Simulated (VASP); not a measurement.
RaTe:

```
CELL_PARAMETERS angstrom
0.00000 4.02041 4.02041
4.02041 0.00000 4.02041
8.04081 8.04081 0.00000
ATOMIC_POSITIONS crystal
Ra 0.99405 0.97074 0.99590
Ra 0.00295 0.97959 0.50190
Te 0.23280 0.25185 0.11085
Te 0.22133 0.27935 0.63266
```

| Quantity | Value |
| --- | --- |
| Program | VASP 6.6.1 |
| Task | relaxation of shape and atoms at fixed volume |
| Functional | PBE |
| Potentials or basis | VASP PAW PBE potentials, release 64 (Ra_sv, Te) |
| Cutoff | 600 eV |
| k mesh | 6 × 6 × 3 |
| Occupations | gaussian, width 0.05 eV |
| Spin | no spin polarisation |

At the start: pressure 0.3 GPa; volume 64.98 Å³/atom.

Question: Where does the relaxation end?

Answer: Over 15 steps the energy falls by 41.4 meV/atom; space group P1 (No. 1, to 0.1 Å) before, Cc (No. 9, to 0.1 Å).

Step by step:
| step | energy change (eV) | largest force (eV/Å) | pressure (GPa) | volume (Å³) |
| --- | --- | --- | --- | --- |
| 1 | 0.0000 | 0.8823 | 0.34 | 259.94 |
| 2 | -0.1156 | 0.3943 | -0.02 | 259.94 |
| 3 | -0.1227 | 0.3197 | -0.05 | 259.94 |
| 4 | -0.1367 | 0.2378 | -0.06 | 259.94 |
| 5 | -0.1550 | 0.1411 | -0.05 | 259.94 |
| 6 | -0.1586 | 0.1042 | -0.05 | 259.94 |
| 7 | -0.1589 | 0.0969 | -0.04 | 259.94 |
| 8 | -0.1591 | 0.0960 | -0.04 | 259.94 |
| 9 | -0.1621 | 0.0581 | -0.03 | 259.94 |
| 10 | -0.1639 | 0.0406 | -0.02 | 259.94 |
| 11 | -0.1640 | 0.0439 | -0.02 | 259.94 |
| 12 | -0.1646 | 0.0471 | -0.01 | 259.94 |
| 13 | -0.1646 | 0.0485 | -0.01 | 259.94 |
| 14 | -0.1653 | 0.0267 | -0.01 | 259.94 |
| 15 | -0.1655 | 0.0181 | -0.02 | 259.94 |

Final structure:
```
Ra Te
1.0
     0.00425    4.03216    4.01456
     4.00181   -0.00424    4.02368
     8.00874    8.08270   -0.00943
Ra Te
2 2
Direct
  0.98619 0.98349 0.99745
  0.99126 0.00675 0.49730
  0.23409 0.23397 0.12318
  0.23960 0.25732 0.62338
```

Cost: the PBE cell relaxation behind this (4 atoms in its input) took 86 min on one MPI rank of Intel Xeon Platinum 8488C (Sapphire Rapids). Command: `mpirun -np 1 vasp_std > vasp.out`. The host was shared, so the time is rough.
